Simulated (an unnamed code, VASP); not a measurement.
Two plane-wave programs on CO2

```
CELL_PARAMETERS angstrom
2.64290 -2.37988 0.00000
2.64290 2.37988 0.00000
0.00000 0.00000 6.42703
ATOMIC_POSITIONS crystal
C 0.00000 0.00000 0.00000
C 0.50000 0.50000 0.50000
O 0.80373 0.19627 0.89287
O 0.19627 0.80373 0.10713
O 0.69627 0.30373 0.39287
O 0.30373 0.69627 0.60713
```

Alike in both runs: task single point; functional HSE06; k mesh 4 × 4 × 2; occupations methfessel-paxton of order 1, width 0.5 eV; no spin polarisation.

```csv
,VASP,unnamed code
version,VASP 6.6.1,unnamed code
potentials or method,"VASP PAW PBE potentials, release 64 (C, O)",plane waves
plane-wave cutoff (eV),520,420
valence electrons in the cell,32,32
```

```csv
,VASP,unnamed code,unnamed code less VASP
pressure (GPa),1.8,-0.2,-2.00
"traceless stress, the component that is largest in VASP (GPa)",0.49,-2.17,-2.654
rms of the force components (eV/Å),0.040,0.353,+0.3126
```

Atom by atom the forces differ by 0.393 eV/Å (rms over components). The unnamed code's warnings: stress exchange threshold loose, stress scf threshold loose.

The k mesh is coarse, so the values compare programs but aren't converged. Noted on VASP's run: the standard files for N, O and F lose accuracy on very short bonds.

Time and hardware:

- unnamed code: 15 s of wall time on 4 threads of an Arm Neoverse N1, started by `dft run input.yaml --threads 4 --pin off --max-ram 4608MiB --backend cpu --events-out ev --progress --plain --runs-dir out`.

Each time is that of a single run on a host shared with other jobs, which can slow it. A run may also have computed things that aren't shown. The unnamed code was a development build. These times show the scale of the cost.
